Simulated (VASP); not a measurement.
# LiCd16Se16 (a cell with a defect): single point with PBE

LiCd16Se16 (a cell with a defect):

```
CELL_PARAMETERS angstrom
8.68047 0.00000 0.00000
-4.34024 7.51751 0.00000
0.00000 0.00000 14.15568
ATOMIC_POSITIONS crystal
Cd 0.34416 0.16642 0.25513
Cd 0.16369 0.33816 0.49874
Cd 0.33354 0.16295 0.74962
Cd 0.16376 0.34392 0.99480
Cd 0.33962 0.66102 0.24845
Cd 0.16354 0.83732 0.49931
Cd 0.33714 0.66339 0.73930
Cd 0.17119 0.82810 0.99334
Cd 0.82936 0.17167 0.25568
Cd 0.66262 0.33752 0.50434
Cd 0.83534 0.16499 0.74818
Cd 0.66061 0.33885 0.99589
Cd 0.83347 0.65601 0.25528
Cd 0.66286 0.83699 0.49870
Cd 0.83740 0.66666 0.74950
Cd 0.65653 0.83637 0.99501
Se 0.33280 0.17013 0.44074
Se 0.16226 0.32393 0.18676
Se 0.32539 0.16530 0.94060
Se 0.16617 0.32937 0.68733
Se 0.33163 0.66959 0.43565
Se 0.16683 0.83332 0.18665
Se 0.33408 0.66648 0.93101
Se 0.16799 0.83272 0.68814
Se 0.83036 0.17067 0.44118
Se 0.66677 0.33378 0.18542
Se 0.83034 0.16996 0.93864
Se 0.66686 0.33359 0.69249
Se 0.83087 0.66788 0.44084
Se 0.67712 0.83895 0.18693
Se 0.83443 0.67437 0.94050
Se 0.67141 0.83448 0.68731
Li 0.00648 0.99419 0.11422
```

```json
{
  "Program": "VASP 6.6.1",
  "Task": "single point",
  "Functional": "PBE",
  "Potentials or basis": "VASP PAW PBE potentials, release 64 (Cd, Se, Li_sv)",
  "Cutoff": "520 eV",
  "k mesh": "2 × 2 × 2, shifted",
  "Occupations": "fermi-dirac, width 0.01 eV",
  "Spin": "no spin polarisation"
}
```

The largest force is 0.143 eV/Å.

Forces on the atoms (eV/Å):
```
Cd  -0.071  0.052  0.071
Cd   0.080 -0.042  0.071
Cd  -0.073  0.052  0.084
Cd   0.085 -0.050  0.095
Cd  -0.088  0.057  0.080
Cd   0.081 -0.041  0.080
Cd  -0.074  0.051  0.088
Cd   0.061 -0.028  0.074
Cd  -0.038  0.031  0.050
Cd   0.085 -0.037  0.072
Cd  -0.074  0.051  0.078
Cd   0.083 -0.038  0.079
Cd  -0.074  0.049  0.070
Cd   0.081 -0.036  0.072
Cd  -0.074  0.049  0.084
Cd   0.084 -0.038  0.093
Se  -0.068  0.022 -0.069
Se   0.078 -0.058 -0.076
Se  -0.063  0.023 -0.082
Se   0.066 -0.034 -0.072
Se  -0.062  0.027 -0.086
Se   0.047 -0.032 -0.081
Se  -0.046  0.026 -0.133
Se   0.047 -0.037 -0.092
Se  -0.074  0.033 -0.038
Se   0.038 -0.029 -0.092
Se  -0.070  0.034 -0.071
Se   0.048 -0.038 -0.077
Se  -0.058  0.032 -0.067
Se   0.082 -0.059 -0.082
Se  -0.051  0.032 -0.080
Se   0.056 -0.052 -0.075
Li  -0.047  0.029  0.033
```

Levels at points of the mesh, in eV from the Fermi level:
| k point | band 142 | band 143 | band 144 | band 145 | band 146 | band 147 | band 148 | band 149 |
| --- | --- | --- | --- | --- | --- | --- | --- | --- |
| (0.25, 0.25, 0.25) | -0.90 | -0.87 | -0.59 | -0.57 | 2.21 | 2.69 | 2.86 | 2.93 |

It took 5.2 min on 1 × NVIDIA H100 80GB with 1 thread of AMD EPYC 7R13 Processor (Zen 3) (shared host), peak memory 2.5 GiB.

Caveat: the cell carries a net charge on a neutralising background, which shifts energy and pressure; the cell is charged against a uniform background, so pressure and absolute levels hang on convention.
